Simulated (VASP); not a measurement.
# Pd (C2/c) in VASP: single point with revPBE

Aim: the single point of Pd with revPBE.

All numbers are computed with VASP 6.6.1; they aren't measurements. Logs are shortened: lines on timing, memory, paths and dates and some standing lists are left out, and cuts for length are marked.

## (1) The cell of the first run

The typed cell holds 2 atoms: a = 4.801 Å, b = 4.801 Å, c = 2.847 Å, α = 90.00°, β = 90.00°, γ = 145.87°.

## (2) Single point, revPBE (18.42 Å³/atom)

Contents of INCAR:

```
PREC = Accurate
ENCUT = 500
EDIFF = 1E-6
ISMEAR = -1
SIGMA = 0.1
LREAL = False
LASPH = True
NELM = 120
ALGO = Normal
ISIF = 2
LWAVE = False
LCHARG = True
GGA = RE
LELF = True
LVHAR = True
NBANDS = 17
GGA_COMPAT = False
```

Contents of KPOINTS:

```
Automatic mesh
0
Gamma
  14 14 13
```

Contents of POSCAR:

```
Pd
1.0
   -3.0342550127      3.4564648160      1.3771101581
    3.4564648160     -3.0342550127      1.3771101581
    1.9676805709      1.9676805709     -0.6038321301
Pd
2
Direct
    0.0081398460      0.9918601540      1.0000000000
    0.7418601540      0.2581398460      0.5000000000
```

Potentials or basis: VASP PAW PBE potentials, release 64 (Pd).

On the command line:

```
$ cat potpaw_PBE.64/Pd/POTCAR > POTCAR
$ mpirun -np 1 vasp_std > vasp.out
```

OUTCAR:

```text
PREC = Accurate
   ENCUT = 500
   EDIFF = 1E-6
   ISMEAR = -1
   LREAL = False
   LASPH = True
   NELM = 120
   ISIF = 2
   GGA = RE

 ion  position               nearest neighbor table
   1  0.008  0.992  0.000-   2 2.83   2 2.83   2 2.94   2 2.94   2 2.94   2 2.94
   2  0.742  0.258  0.500-   1 2.83   1 2.83   1 2.94   1 2.94   1 2.94   1 2.94

  LATTYP: Found a base centered monoclinic cell.
 ALAT       =     2.8182000969
 B/A-ratio  =     3.2571370718
 C/A-ratio  =     1.0103898591
 COS(beta)  =    -0.0001917396

  Lattice vectors:

 A1 = (  -3.0342550127,   3.4564648160,   1.3771101581)
 A2 = (   3.4564648160,  -3.0342550127,   1.3771101581)
 A3 = (   1.9676805709,   1.9676805709,  -0.6038321301)

Analysis of symmetry for initial positions (statically):
=====================================================================
 Subroutine PRICEL returns:
 Original cell was already a primitive cell.

 Routine SETGRP: Setting up the symmetry group for a
 base centered monoclinic supercell.

 Subroutine GETGRP returns: Found  4 space group operations
 (whereof  2 operations were pure point group operations)
 out of a pool of  4 trial point group operations.

The static configuration has the point symmetry C_2 .
 The point group associated with its full space group is C_2h.

Analysis of symmetry for dynamics (positions and initial velocities):
=====================================================================
 Subroutine PRICEL returns:
 Original cell was already a primitive cell.

 Routine SETGRP: Setting up the symmetry group for a
 base centered monoclinic supercell.

 Subroutine GETGRP returns: Found  4 space group operations
 (whereof  2 operations were pure point group operations)
 out of a pool of  4 trial point group operations.

The dynamic configuration has the point symmetry C_2 .
 The point group associated with its full space group is C_2h.

 Subroutine INISYM returns: Found  4 space group operations
 (whereof  2 operations are pure point group operations),
 and found     1 'primitive' translations

----------------------------------------------------------------------------------------

                                     Primitive cell

[... 82 lines left out ...]
   ISTART =      0    job   : 0-new  1-cont  2-samecut
   ICHARG =      2    charge: 1-file 2-atom 10-const
   ISPIN  =      1    spin polarized calculation?
   LNONCOLLINEAR =      F non collinear calculations
   LSORBIT =      F    spin-orbit coupling
   LASPH  =      T    aspherical Exc in radial PAW
   ENCUT  =  500.0 eV  36.75 Ry    6.06 a.u.   8.75  8.75  5.19*2*pi/ulx,y,z
   NELM   =    120;   NELMIN=  2; NELMDL= -5     # of ELM steps
   EDIFF  = 0.1E-05   stopping-criterion for ELM
   LREAL  =      F    real-space projection
   EDIFFG = 0.1E-04   stopping-criterion for IOM
   NSW    =      0    number of steps for IOM
   IBRION =     -1    ionic relax: 0-MD 1-quasi-New 2-CG
   NFREE  =      0    steps in history (QN), initial steepest desc. (CG)
   ISIF   =      2    stress and relaxation
   ISYM   =      2    0-nonsym 1-usesym 2-fastsym
   POTIM  = 0.5000    time-step for ionic-motion
   TEBEG  =    0.0;   TEEND  =   0.0 temperature during run
   PSTRESS=    0.0 pullay stress
   NELECT =      20.0000    total number of electrons
   NUPDOWN=      -1.0000    fix difference up-down
   EMIN   =  10.00;   EMAX   =-10.00  energy-range for DOS
   EFERMI =   0.00;   METHOD = LEGACY
   ISMEAR =    -1;   SIGMA  =   0.10  broadening in eV -4-tet -1-fermi 0-gaus
   EFERMI_NEDOS =   21; number of points for ismear=-14 and -15
   IALGO  =     38    algorithm
   IMIX   =      4    mixing-type and parameters
     AMIX     =   0.40;   BMIX     =  1.00
     AMIX_MAG =   1.60;   BMIX_MAG =  1.00
  volume/ion in A,a.u.               =      18.42       124.27
  Fermi-wavevector in a.u.,A,eV,Ry     =   1.335615  2.523947 24.270995  1.783868
  Thomas-Fermi vector in A             =   2.464306
   LORBIT       =      0    0 simple, 1 ext, 2 COOP (PROOUT), +10 PAW based schemes
   GGA     = RE    functional components
   LHFCALC =     F    Hartree Fock is set to
   AEXX    =    0.0000 exact exchange contribution
   IVDW    =     0    specifies the selected vdW correction
   LEPSILON=     F    determine dielectric tensor
   LRPA    =     F    only Hartree local field effects (RPA)
 non-spin polarized calculation
  energy-cutoff  :      500.00
  volume of cell :       36.83
 maximum number of plane-waves:       967
   NGX = 17   NGY = 17   NGZ = 11

 number of electron      19.9999997 magnetization

 Free energy of the ion-electron system (eV)
  ---------------------------------------------------
  ext. energy  EPLUGINS =         0.00000000
  ---------------------------------------------------
  free energy    TOTEN  =        -9.10855255 eV

  energy without entropy =       -8.98274951  energy(sigma->0) =       -9.04565103

 E-fermi :   6.6686     XC(G=0): -11.7052

 val. band max:        6.6684788877   @ k =  -0.4286   0.4286   0.0769
 cond. band min:       6.6688272178   @ k =  -0.1429   0.5000   0.4615
 fundamental gap:      0.0003483301
 Fermi energy:         6.6685854583

 k-point     1 :       0.0000    0.0000    0.0000
  band No.  band energies     occupation
      1       1.0429      2.00000
      2       2.6646      2.00000
      3       3.1993      2.00000
      4       3.6404      2.00000
      5       4.5956      2.00000
      6       4.9390      2.00000
[... 457 lines left out ...]
      4       4.3694      2.00000
      5       4.7491      2.00000
      6       4.8233      2.00000
[... 9 lines left out ...]
     16      24.0212      0.00000
     17      25.0119      0.00000

 [... further k-points ...]

------------------------ aborting loop because EDIFF is reached ----------------------------------------

  FORCE on cell =-STRESS in cart. coord.  units (eV):
  Direction    XX          YY          ZZ          XY          YZ          ZX
  --------------------------------------------------------------------------------------
  -------------------------------------------------------------------------------------
  Total       -2.6910113     -2.6910113     -2.4520629      0.0102784      0.0369119      0.0369119
  in kB     -117.0619136   -117.0619136   -106.6673967      0.4471230      1.6057070      1.6057082
  external PRESSURE =    -113.5970746 kB  Pullay stress =       0.0000000 kB

 VOLUME and BASIS-vectors are now :
 -----------------------------------------------------------------------------
  energy-cutoff  :      500.00
  volume of cell :       36.83
      direct lattice vectors                 reciprocal lattice vectors
    -3.034255013  3.456464816  1.377110158    -0.023826080  0.130240037  0.346766371
     3.456464816 -3.034255013  1.377110158     0.130240037 -0.023826080  0.346766371
     1.967680571  1.967680571 -0.603832130     0.242689540  0.242689540 -0.074406468

 POSITION                                       TOTAL-FORCE (eV/Angst)
 -----------------------------------------------------------------------------------
      3.40363     -2.98142      1.37711        -0.067818      0.067818     -0.000000
     -0.37490      2.76479      1.07519         0.067818     -0.067818      0.000000
 -----------------------------------------------------------------------------------
    total drift:                               -0.000000     -0.000000     -0.000000

  FREE ENERGIE OF THE ION-ELECTRON SYSTEM (eV)
  ---------------------------------------------------
  free  energy   TOTEN  =        -9.1085525517 eV

  energy  without entropy=       -8.9827495143  energy(sigma->0) =       -9.04565103
```

OSZICAR:

```text
N       E                     dE             d eps       ncg     rms          rms(c)
DAV:   1     0.104344073978E+03    0.10434E+03   -0.96193E+03 23366   0.107E+03
DAV:   2    -0.771536587043E+01   -0.11206E+03   -0.10504E+03 24678   0.239E+02
DAV:   3    -0.941056391693E+01   -0.16952E+01   -0.16816E+01 28385   0.326E+01
DAV:   4    -0.942404812905E+01   -0.13484E-01   -0.13482E-01 27009   0.283E+00
DAV:   5    -0.942432230750E+01   -0.27418E-03   -0.27417E-03 28124   0.424E-01    0.605E+00
DAV:   6    -0.911512046792E+01    0.30920E+00   -0.94575E-01 24844   0.917E+00    0.321E+00
DAV:   7    -0.911024961430E+01    0.48709E-02   -0.10206E-02 25464   0.855E-01    0.180E+00
DAV:   8    -0.910851969908E+01    0.17299E-02   -0.16440E-03 26278   0.334E-01    0.632E-02
DAV:   9    -0.910854398057E+01   -0.24281E-04   -0.63444E-05 27656   0.537E-02    0.178E-02
DAV:  10    -0.910855157056E+01   -0.75900E-05   -0.58429E-06 27408   0.194E-02    0.576E-03
DAV:  11    -0.910855255168E+01   -0.98112E-06   -0.75817E-07 19108   0.747E-03
   1 F= -.91085526E+01 E0= -.90456510E+01  d E =-.125803E+00
```

stdout:

```text
POSCAR found type information on POSCAR Pd
 POSCAR found :  1 types and       2 ions
 scaLAPACK will be used
 -----------------------------------------------------------------------------
|                                                                             |
|                                                                             |
|     You enforced a specific xc type in the INCAR file but a different       |
|     I HOPE YOU KNOW WHAT YOU ARE DOING!                                     |
|                                                                             |
 -----------------------------------------------------------------------------

 LDA part: xc-table for (Slater+PW92), standard interpolation
 POSCAR, INCAR and KPOINTS ok, starting setup
 FFT: planning ... GRIDC
 FFT: planning ... GRID_SOFT
 FFT: planning ... GRID
 WAVECAR not read
 entering main loop
```

Wall time 4.9 min (1 thread of Oxide Virtual Turin-like, shared host); peak memory 0.41 GiB.

Results:

* Free energy: -9.1086 eV
* Pressure: -11.4 GPa
* Largest force: 0.096 eV/Å
* Band gap on the k mesh: zero (bands 10 and 11 overlap by 0.75 eV)

Forces in eV/Å, atoms in the order of the input:
```
Pd  -0.068  0.068  0.000
Pd   0.068 -0.068  0.000
```

Stress tensor (GPa, compression positive):
```
-11.71   0.04   0.16
  0.04 -11.71   0.16
  0.16   0.16 -10.67
```

Caveat: the cell stands under tension; the PAW data sets were made with another functional, which shifts forces and pressure a little.
